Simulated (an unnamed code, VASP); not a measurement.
**C3N2 in VASP and in the unnamed code**

The input INCAR:

```
SYSTEM = C3N2
PREC = Accurate
ENCUT = 520
EDIFF = 1E-6
ISMEAR = 0
SIGMA = 0.1
LREAL = .False.
LASPH = .True.
NELM = 60
ALGO = Normal
ISIF = 2
LWAVE = .False.
LCHARG = .False.
GGA = PE
NBANDS = 19
```

The input KPOINTS:

```
regular mesh
0
Gamma
  6 6 6
  0 0 0
```

POSCAR

```
C3N2
1.0
    1.5285433600      0.8825049200      7.0434253800
   -1.5285433600      0.8825049200      7.0434253800
    0.0000000000     -1.7650098500      7.0434253800
C N
3 2
Direct
    0.0000000000      0.0000000000      0.0000000000
    0.2117000100      0.2117000100      0.2117000100
    0.7882999900      0.7882999900      0.7882999900
    0.4007999900      0.4007999900      0.4007999900
    0.5992000100      0.5992000100      0.5992000100
```

Input for the unnamed code:

```yaml
crystal:
  lattice:
    - [1.52854336, 0.88250492, 7.04342538]
    - [-1.52854336, 0.88250492, 7.04342538]
    - [0.0, -1.76500985, 7.04342538]
  atoms:
    - { symbol: C, position: [0.0, 0.0, 0.0] }
    - { symbol: C, position: [0.21170001, 0.21170001, 0.21170001] }
    - { symbol: C, position: [0.78829999, 0.78829999, 0.78829999] }
    - { symbol: "N", position: [0.40079999, 0.40079999, 0.40079999] }
    - { symbol: "N", position: [0.59920001, 0.59920001, 0.59920001] }
basis:
  ecutwfc: 420
kpoints:
  mp_grid: { grid: [6, 6, 6] }
hamiltonian:
  xc: pbe
scf:
  occupations: { method: gaussian, width: 0.1 }
  lower_state_search: "off"
output:
  forces: true
  stress: true
  eigenvalues: true
```

Change from the starting cell: species swapped into the Bi2Se3 type (R-3m, No. 166).

Alike in both runs: task single point; functional PBE; k mesh 6 × 6 × 6; occupations gaussian, width 0.1 eV; no spin polarisation.

|  | VASP | unnamed code |
| --- | --- | --- |
| version | VASP 6.6.1 | unnamed code |
| potentials or method | VASP PAW PBE potentials, release 64 (C, N) | scalar-relativistic, plane waves, PAW |
| plane-wave cutoff (eV) | 520 | 420 |
| valence electrons in the cell | 22 | 22 |

|  | VASP | unnamed code | unnamed code less VASP |
| --- | --- | --- | --- |
| gap on the k mesh at the Fermi level (eV) | none | none | - |
| rms of the force components (eV/Å) | 1.418 | 1.420 | +0.0026 |

Atom by atom the forces differ by 0.003 eV/Å (rms over components). A gap of «none» marks a metal or a gap that the smearing closes.

The k mesh is coarse, so the values compare programs but aren't converged.

Time and hardware:

|  | VASP | unnamed code |
| --- | --- | --- |
| wall time | not given | 1.5 s |
| run on | 1 core | 1 thread |
| processor | AMD EPYC 7R13 | Arm Neoverse V1 |
| launch command | `mpirun -np 1 vasp_std > vasp.out` | `dft run input.yaml --threads 1 --pin off --max-ram 2560MiB --backend cpu --events-out ev --progress --plain --runs-dir out` |

Each time is that of a single run on a shared host, so it is rough. A run may also have computed things that aren't shown. The unnamed code was a development build. These times show the scale of the cost.
